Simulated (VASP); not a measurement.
# Ho2O (Pmmm) in VASP: relaxation of cell and atoms with PBE

Aim: the relaxation of cell and atoms of Ho2O with PBE.

Everything below comes from runs of VASP 6.6.1. Logs are shortened: lines on timing, memory, paths and dates and some standing lists are left out, and cuts for length are marked.

## (1) The cell of the first run

It takes space group Pmmm (No. 47, orthorhombic). The conventional cell has a = 3.376 Å, b = 4.258 Å, c = 5.000 Å, α = 90.00°, β = 90.00°, γ = 90.00°. Within 3.6 Å of Ho (site symmetry mmm) lie 4 O at 2.72 Å and 6 Ho at 3.02 to 3.38 Å. Ho (site symmetry mmm) has 6 Ho at 3.02 to 3.38 Å and 4 O at 3.28 Å within 4.0 Å. O (site symmetry mmm) has 8 Ho at 2.72 to 3.28 Å and 2 O at 3.38 Å within 3.6 Å.

The cell was generated, and may not be a known phase.

## (2) Relaxation of cell and atoms, PBE

Contents of INCAR:

```
SYSTEM = Ho2O
  PREC = Accurate
  ENCUT = 600
  EDIFF = 1E-7
  ISMEAR = 0
  SIGMA = 0.2
  LREAL = .False.
  LASPH = .True.
  NELM = 200
  ALGO = Normal
  ISIF = 3
  LWAVE = .False.
  LCHARG = .False.
  GGA = PE
  IBRION = 2
  NSW = 36
  EDIFFG = -0.08
  GGA_COMPAT = .False.
  NELMIN = 4
  LMAXMIX = 6
```

Contents of KPOINTS:

```
regular mesh
0
Gamma
  6 5 4
  0 0 0
```

Contents of POSCAR:

```
Ho2O
1.0
    3.3759880000      0.0000000000      0.0000000000
    0.0000000000      4.2580389700      0.0000000000
    0.0000000000      0.0000000000      4.9999564500
Ho O
2 1
Direct
    0.5000000000      0.5000000000      0.0000000000
    0.0000000000      0.5000000000      0.5000000000
    0.0000000000      0.0000000000      0.0000000000
```

Potentials or basis: VASP PAW PBE potentials, release 64 (Ho_3, O), 4f in core.

Command:

```
> cat potpaw_PBE.64/Ho_3/POTCAR potpaw_PBE.64/O/POTCAR > POTCAR
> mpirun -np 1 vasp_std > vasp.out
```

OUTCAR:

```text
SYSTEM = Ho2O
   PREC = Accurate
   ENCUT = 600
   EDIFF = 1E-7
   ISMEAR = 0
   LREAL = .False.
   LASPH = .True.
   NELM = 200
   ISIF = 3
   GGA = PE
   IBRION = 2
   NSW = 36
   EDIFFG = -0.08
   NELMIN = 4

 ion  position               nearest neighbor table
   1  0.500  0.500  0.000-   3 2.72   3 2.72   3 2.72   3 2.72   2 3.02   2 3.02   2 3.02   2 3.02

   2  0.000  0.500  0.500-   1 3.02   1 3.02   1 3.02   1 3.02
   3  0.000  0.000  0.000-   1 2.72   1 2.72   1 2.72   1 2.72

  LATTYP: Found a simple orthorhombic cell.
 ALAT       =     3.3759880000
 B/A-ratio  =     1.2612719506
 C/A-ratio  =     1.4810350185

  Lattice vectors:

 A1 = (   3.3759880000,   0.0000000000,   0.0000000000)
 A2 = (   0.0000000000,   4.2580389700,   0.0000000000)
 A3 = (   0.0000000000,   0.0000000000,   4.9999564500)

Analysis of symmetry for initial positions (statically):
=====================================================================
 Subroutine PRICEL returns:
 Original cell was already a primitive cell.

 Routine SETGRP: Setting up the symmetry group for a
 simple orthorhombic supercell.

 Subroutine GETGRP returns: Found  8 space group operations
 (whereof  8 operations were pure point group operations)
 out of a pool of  8 trial point group operations.

The static configuration has the point symmetry D_2h.

Analysis of symmetry for dynamics (positions and initial velocities):
=====================================================================
 Subroutine PRICEL returns:
 Original cell was already a primitive cell.

 Routine SETGRP: Setting up the symmetry group for a
 simple orthorhombic supercell.

 Subroutine GETGRP returns: Found  8 space group operations
 (whereof  8 operations were pure point group operations)
 out of a pool of  8 trial point group operations.

The dynamic configuration has the point symmetry D_2h.

 Subroutine INISYM returns: Found  8 space group operations
 (whereof  8 operations are pure point group operations),
 and found     1 'primitive' translations

----------------------------------------------------------------------------------------

                                     Primitive cell

  volume of cell :      71.8748

  direct lattice vectors                    reciprocal lattice vectors
     3.375988000  0.000000000  0.000000000     0.296209584  0.000000000  0.000000000
     0.000000000  4.258038970  0.000000000     0.000000000  0.234849894  0.000000000
     0.000000000  0.000000000  4.999956450     0.000000000  0.000000000  0.200001742

  length of vectors
     3.375988000  4.258038970  4.999956450     0.296209584  0.234849894  0.200001742

  position of ions in fractional coordinates (direct lattice)
     0.500000000  0.500000000  0.000000000
     0.000000000  0.500000000  0.500000000
     0.000000000  0.000000000  0.000000000

  ion indices of the primitive-cell ions
   primitive index   ion index
                 1           1
                 2           2
                 3           3

----------------------------------------------------------------------------------------

 KPOINTS: regular mesh

Automatic generation of k-mesh.
 Grid dimensions read from file:
 generate k-points for:    6    5    4

 Generating k-lattice:

  Cartesian coordinates                     Fractional coordinates (reciprocal lattice)
     0.049368264  0.000000000  0.000000000     0.166666667  0.000000000  0.000000000
     0.000000000  0.046969979  0.000000000     0.000000000  0.200000000  0.000000000
     0.000000000  0.000000000  0.050000436     0.000000000  0.000000000  0.250000000

  Length of vectors
     0.049368264  0.046969979  0.050000436

  Shift w.r.t. Gamma in fractional coordinates (k-lattice)
     0.000000000  0.000000000  0.000000000

 Subroutine IBZKPT returns following result:
 ===========================================

 Found     36 irreducible k-points:

 Following reciprocal coordinates:
            Coordinates               Weight
  0.000000  0.000000  0.000000      1.000000
  0.166667  0.000000  0.000000      2.000000
  0.333333  0.000000  0.000000      2.000000
  0.500000  0.000000  0.000000      1.000000
  0.000000  0.200000  0.000000      2.000000
  0.166667  0.200000  0.000000      4.000000
[... 16 lines left out ...]
  0.333333  0.400000  0.250000      8.000000
  0.500000  0.400000  0.250000      4.000000
 [... further k-points ...]
   k-points           NKPTS =     36   k-points in BZ     NKDIM =     36   number of bands    NBANDS=     16
   number of dos      NEDOS =    301   number of ions     NIONS =      3
   total plane-waves  NPLWV =  40320
   dimension x,y,z NGX =    28 NGY =   36 NGZ =   40
   dimension x,y,z NGXF=    56 NGYF=   72 NGZF=   80
   ions per type =               2   1
   NGX,Y,Z   is equivalent  to a cutoff of  13.79, 14.06, 13.30 a.u.
   NGXF,Y,Z  is equivalent  to a cutoff of  27.58, 28.11, 26.60 a.u.
 SYSTEM =  Ho2O
   PREC   = accura    normal or accurate (medium, high low for compatibility)
   ISTART =      0    job   : 0-new  1-cont  2-samecut
   ICHARG =      2    charge: 1-file 2-atom 10-const
   ISPIN  =      1    spin polarized calculation?
   LNONCOLLINEAR =      F non collinear calculations
   LSORBIT =      F    spin-orbit coupling
   LASPH  =      T    aspherical Exc in radial PAW
   ENCUT  =  600.0 eV  44.10 Ry    6.64 a.u.   6.74  8.50  9.99*2*pi/ulx,y,z
   NELM   =    200;   NELMIN=  4; NELMDL= -5     # of ELM steps
   EDIFF  = 0.1E-06   stopping-criterion for ELM
   LREAL  =      F    real-space projection
   EDIFFG = -.8E-01   stopping-criterion for IOM
   NSW    =     36    number of steps for IOM
   IBRION =      2    ionic relax: 0-MD 1-quasi-New 2-CG
   NFREE  =      1    steps in history (QN), initial steepest desc. (CG)
   ISIF   =      3    stress and relaxation
   ISYM   =      2    0-nonsym 1-usesym 2-fastsym
   POTIM  = 0.5000    time-step for ionic-motion
   TEBEG  =    0.0;   TEEND  =   0.0 temperature during run
   PSTRESS=    0.0 pullay stress
   NELECT =      24.0000    total number of electrons
   NUPDOWN=      -1.0000    fix difference up-down
   EMIN   =  10.00;   EMAX   =-10.00  energy-range for DOS
   EFERMI =   0.00;   METHOD = LEGACY
   ISMEAR =     0;   SIGMA  =   0.20  broadening in eV -4-tet -1-fermi 0-gaus
   EFERMI_NEDOS =   21; number of points for ismear=-14 and -15
   IALGO  =     38    algorithm
   IMIX   =      4    mixing-type and parameters
     AMIX     =   0.40;   BMIX     =  1.00
     AMIX_MAG =   1.60;   BMIX_MAG =  1.00
  volume/ion in A,a.u.               =      23.96       161.68
  Fermi-wavevector in a.u.,A,eV,Ry     =   1.135759  2.146274 17.550826  1.289949
  Thomas-Fermi vector in A             =   2.272464
   LORBIT       =      0    0 simple, 1 ext, 2 COOP (PROOUT), +10 PAW based schemes
   GGA     = PE    functional components
   LHFCALC =     F    Hartree Fock is set to
   AEXX    =    0.0000 exact exchange contribution
   IVDW    =     0    specifies the selected vdW correction
   LEPSILON=     F    determine dielectric tensor
   LRPA    =     F    only Hartree local field effects (RPA)
 conjugate gradient relaxation of ions
 non-spin polarized calculation
 Gauss-broadening in eV      SIGMA  =   0.20
  energy-cutoff  :      600.00
  volume of cell :       71.87
 maximum number of plane-waves:      2424
 NGX is ok and might be reduce to    28
   NGX = 13   NGY = 17   NGZ = 19

--------------------------------------- Ionic step        1  -------------------------------------------

 number of electron      24.0000000 magnetization

 Free energy of the ion-electron system (eV)
  ---------------------------------------------------
  ext. energy  EPLUGINS =         0.00000000
  ---------------------------------------------------
  free energy    TOTEN  =       -15.47617960 eV

  energy without entropy =      -15.42905555  energy(sigma->0) =      -15.45261758

------------------------ aborting loop because EDIFF is reached ----------------------------------------

  FORCE on cell =-STRESS in cart. coord.  units (eV):
  Direction    XX          YY          ZZ          XY          YZ          ZX
  --------------------------------------------------------------------------------------
  -------------------------------------------------------------------------------------
  Total        0.3884326    -11.8312186      6.0780902      0.0000000      0.0000000      0.0000000
  in kB        8.6586359   -263.7322956    135.4880448      0.0000000      0.0000000      0.0000000
  external PRESSURE =     -39.8618717 kB  Pullay stress =       0.0000000 kB
[... 92 lines left out ...]
  FREE ENERGIE OF THE ION-ELECTRON SYSTEM (eV)
  ---------------------------------------------------
  free  energy   TOTEN  =       -18.1938671768 eV

  energy  without entropy=      -18.1533219857  energy(sigma->0) =      -18.17359458

 E-fermi :   3.9714     XC(G=0): -10.2893

 val. band max:        3.9558037933   @ k =   0.0000   0.4000   0.2500
 cond. band min:       3.9880724327   @ k =   0.1667   0.0000   0.2500
 fundamental gap:      0.0322686394
 Fermi energy:         3.9713694710

 k-point     1 :       0.0000    0.0000    0.0000
  band No.  band energies     occupation
      1     -20.7693      2.00000
      2     -20.1365      2.00000
      3     -20.0940      2.00000
      4     -20.0618      2.00000
      5     -20.0004      2.00000
      6     -19.9084      2.00000
[... 433 lines left out ...]
      3     -20.6882      2.00000
      4     -20.5293      2.00000
      5     -20.3590      2.00000
      6     -20.0584      2.00000
[... 8 lines left out ...]
     15       5.3343      0.00000
     16       7.0546      0.00000

 [... further k-points ...]

[... ionic steps 4 to 7 ...]

--------------------------------------- Ionic step        8  -------------------------------------------

 number of electron      24.0000002 magnetization

------------------------ aborting loop because EDIFF is reached ----------------------------------------
[... 32 lines left out ...]
--------------------------------------- Ionic step        9  -------------------------------------------

 number of electron      23.9999991 magnetization

 E-fermi :   3.6343     XC(G=0): -10.0554

 val. band max:        3.6271247257   @ k =   0.1667   0.0000   0.5000
 cond. band min:       3.6711284118   @ k =   0.1667   0.4000   0.2500
 fundamental gap:      0.0440036861
 Fermi energy:         3.6343278897

 k-point     1 :       0.0000    0.0000    0.0000
  band No.  band energies     occupation
      1     -20.9561      2.00000
      2     -20.5004      2.00000
      3     -20.4251      2.00000
      4     -20.3380      2.00000
      5     -20.3008      2.00000
      6     -20.2665      2.00000
[... 433 lines left out ...]
      3     -20.9910      2.00000
      4     -20.9743      2.00000
      5     -20.6567      2.00000
      6     -20.4216      2.00000
[... 8 lines left out ...]
     15       4.9706      0.00000
     16       6.6653      0.00000

 [... further k-points ...]

------------------------ aborting loop because EDIFF is reached ----------------------------------------

  FORCE on cell =-STRESS in cart. coord.  units (eV):
  Direction    XX          YY          ZZ          XY          YZ          ZX
  --------------------------------------------------------------------------------------
  -------------------------------------------------------------------------------------
  Total        1.7767167      1.0852458     -0.0474953      0.0000000      0.0000000      0.0000000
  in kB       42.3687259     25.8794670     -1.1326042      0.0000000      0.0000000      0.0000000
  external PRESSURE =      22.3718629 kB  Pullay stress =       0.0000000 kB
[... 24 lines left out ...]
--------------------------------------- Ionic step       10  -------------------------------------------

 number of electron      23.9999998 magnetization

 Free energy of the ion-electron system (eV)
  ---------------------------------------------------
  ext. energy  EPLUGINS =         0.00000000
  ---------------------------------------------------
  free energy    TOTEN  =       -18.46980831 eV

  energy without entropy =      -18.43286062  energy(sigma->0) =      -18.45133446

 E-fermi :   3.5611     XC(G=0):  -9.9895

 val. band max:        3.5455272560   @ k =   0.0000   0.0000   0.0000
 cond. band min:       3.6122381686   @ k =   0.1667   0.0000   0.0000
 fundamental gap:      0.0667109127
 Fermi energy:         3.5610677913

 k-point     1 :       0.0000    0.0000    0.0000
  band No.  band energies     occupation
      1     -21.0896      2.00000
      2     -20.6378      2.00000
      3     -20.5700      2.00000
      4     -20.5170      2.00000
      5     -20.4485      2.00000
      6     -20.4448      2.00000
[... 433 lines left out ...]
      3     -21.1176      2.00000
      4     -21.0468      2.00000
      5     -20.8066      2.00000
      6     -20.5778      2.00000
[... 8 lines left out ...]
     15       4.8721      0.00000
     16       6.4985      0.00000

 [... further k-points ...]

------------------------ aborting loop because EDIFF is reached ----------------------------------------

  FORCE on cell =-STRESS in cart. coord.  units (eV):
  Direction    XX          YY          ZZ          XY          YZ          ZX
  --------------------------------------------------------------------------------------
  -------------------------------------------------------------------------------------
  Total       -0.0747918      0.1473709     -0.0887223      0.0000000      0.0000000      0.0000000
  in kB       -1.7532607      3.4546524     -2.0798182      0.0000000      0.0000000      0.0000000
  external PRESSURE =      -0.1261422 kB  Pullay stress =       0.0000000 kB
[... 18 lines left out ...]
  FREE ENERGIE OF THE ION-ELECTRON SYSTEM (eV)
  ---------------------------------------------------
  free  energy   TOTEN  =       -18.4698083115 eV

  energy  without entropy=      -18.4328606152  energy(sigma->0) =      -18.45133446

 reached required accuracy - stopping structural energy minimisation
```

Run time: 3.5 min. Hardware: 1 thread of Intel Xeon 6975P-C (Granite Rapids), shared host; peak memory 0.23 GiB.

What came out:

```yaml
Free_energy: -18.4698 eV
Relaxed_volume: 22.78 Å³/atom
Relaxed_cell: a = 3.265 Å, b = 3.221 Å, c = 6.500 Å, α = 90.00°, β = 90.00°, γ = 90.00°
Space_group_after_relaxing_to_0.1_Å: Pmmm (No. 47)
Energy_gained_by_relaxing: 997.9 meV/atom
Ionic_steps: 10
Pressure_after_relaxing: 0.0 GPa
Band_gap_on_the_k_mesh: zero (bands 12 and 13 overlap by 1.03 eV)
```

Step by step:
| step | energy change (eV) | largest force (eV/Å) | pressure (GPa) | volume (Å³) |
| --- | --- | --- | --- | --- |
| 1 | 0.0000 | 0.0000 | -3.99 | 71.87 |
| 2 | -2.4177 | 0.0000 | -2.16 | 64.29 |
| 3 | -2.7177 | 0.0000 | 2.15 | 61.27 |
| 4 | -2.7179 | 0.0000 | 3.96 | 60.38 |
| 5 | -2.7226 | 0.0000 | 3.34 | 60.66 |
| 6 | -2.8947 | 0.0000 | 1.07 | 64.33 |
| 7 | -2.9790 | 0.0000 | -2.11 | 70.55 |
| 8 | -2.9839 | 0.0000 | -1.49 | 69.21 |
| 9 | -2.9752 | 0.0000 | 2.24 | 67.19 |
| 10 | -2.9936 | 0.0000 | -0.01 | 68.35 |

Final structure:
```
Ho O
1.0
     3.26485    0.00000    0.00000
     0.00000    3.22065    0.00000
     0.00000    0.00000    6.49996
Ho O
2 1
Direct
  0.50000 0.50000 0.00000
  0.00000 0.50000 0.50000
  0.00000 0.00000 0.00000
```

Levels at points of the mesh, in eV from the Fermi level:
```
           k point  band 8  band 9  band 10  band 11  band 12  band 13  band 14  band 15  band 16
(0.00, 0.00, 0.00)   -4.80   -4.43    -4.04    -4.03    -1.12    -0.50    -0.02     1.61     2.73
(0.50, 0.00, 0.00)   -6.85   -5.88    -5.30    -1.16    -0.75    -0.50     1.03     2.42     3.32
(0.00, 0.00, 0.50)   -5.33   -4.04    -4.03    -3.08    -1.53    -0.69    -0.38     1.09     3.73
(0.50, 0.00, 0.50)   -6.85   -5.88    -5.54    -1.72    -0.79     0.70     1.03     3.16     3.38
```

Caveat: a cell axis changed by over 15 % at a fixed basis, so the end point is rough; spin-orbit coupling is left out, which moves the levels of the heavy elements; the 4f electrons are frozen in the core, so they carry no moment and show no levels; the run has no spin polarisation. Spin polarisation is off, so any magnetic state and its effect on volume and gap are missing.

The gap in the log of VASP goes by the Fermi energy; the results here count the filled bands.